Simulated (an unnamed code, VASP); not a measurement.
## One calculation of TlS, two programs

```
CELL_PARAMETERS angstrom
4.00089 0.00000 0.00000
-2.00045 3.46488 0.00000
0.00000 0.00000 33.65485
ATOMIC_POSITIONS crystal
Tl 0.33333 0.66667 0.36912
Tl 0.33333 0.66667 0.28458
S 0.66667 0.33333 0.40505
S 0.66667 0.33333 0.24865
```

Alike in both runs: task single point; functional r2SCAN; k mesh 12 × 12 × 1; no spin polarisation.

|  | VASP | unnamed code |
| --- | --- | --- |
| version | VASP 6.6.1 | unnamed code |
| potentials or method | VASP PAW PBE potentials, release 64 (Tl_d, S) | plane waves, PAW |
| plane-wave cutoff (eV) | 440 | 500 |
| occupations | gaussian, width 0.01 eV | fixed |
| valence electrons in the cell | 38 | 38 |

VASP gave:

```
gap on the k mesh at the Fermi level (eV) : 1.04
```

**Question.** What did the unnamed code give for the same quantities?

**Answer.** gap on the k mesh at the Fermi level (eV): 1.03.

VASP's potentials were made for PBE, not for r2SCAN.

Neither program's run includes spin-orbit coupling.

How long it took:

|  | VASP | unnamed code |
| --- | --- | --- |
| wall time | not given | 36 s |
| run on | 1 core | 2 threads |
| processor | Intel Xeon Platinum 8488C (Sapphire Rapids) | Arm Neoverse V1 |
| launch command | `mpirun -np 1 vasp_std > vasp.out` | `dft run input.yaml --threads 2 --pin off --max-ram 2764MiB --backend cpu --events-out ev --progress --plain --runs-dir out` |

Each time is that of a single run on a shared host, so it is rough. A run may also have computed things that aren't shown. The unnamed code was a development build.
